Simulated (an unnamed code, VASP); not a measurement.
**SiGe in VASP and in the unnamed code**

```
Si Ge
1.0
     3.92065    0.00000    0.00000
    -1.96033    3.39538    0.00000
     0.00000    0.00000   18.67602
Si Ge
2 2
Cartesian
  0.0000 2.2636 5.0880
  0.0000 4.5272 9.8760
  1.9603 1.1318 4.5000
  1.9603 3.3954 9.2880
```

Alike in both runs: task single point; functional PBE; dispersion D3(BJ); k mesh 9 × 9 × 1; occupations gaussian, width 0.1 eV; no spin polarisation.

|  | VASP | unnamed code |
| --- | --- | --- |
| version | VASP 6.6.1 | unnamed code |
| potentials or method | VASP PAW PBE potentials, release 64 (Si, Ge_d), cutoff 410 eV | scalar-relativistic, plane waves, PAW |
| valence electrons in the cell | 36 | 36 |

```csv
,VASP,unnamed code,unnamed code less VASP
gap on the k mesh at the Fermi level (eV),0.01,0.01,-0.001
least direct gap on the mesh (eV),0.01,0.01,-0.001
rms of the force components (eV/Å),0.044,0.045,+0.0010
```

Run times:

|  | VASP | unnamed code |
| --- | --- | --- |
| wall time | not given | 9.7 s |
| run on | 1 core | 1 thread |
| processor | Intel Xeon 6975P-C (Granite Rapids) | Arm Neoverse N1 |
| launch command | `mpirun -np 1 vasp_std > vasp.out` | `dft run input.yaml --threads 1 --pin off --max-ram 3072MiB --backend cpu --events-out ev --progress --plain --runs-dir out` |

Each time is that of a single run on a shared host, so it is rough. A time includes anything else that the run computed. The unnamed code was a development build.
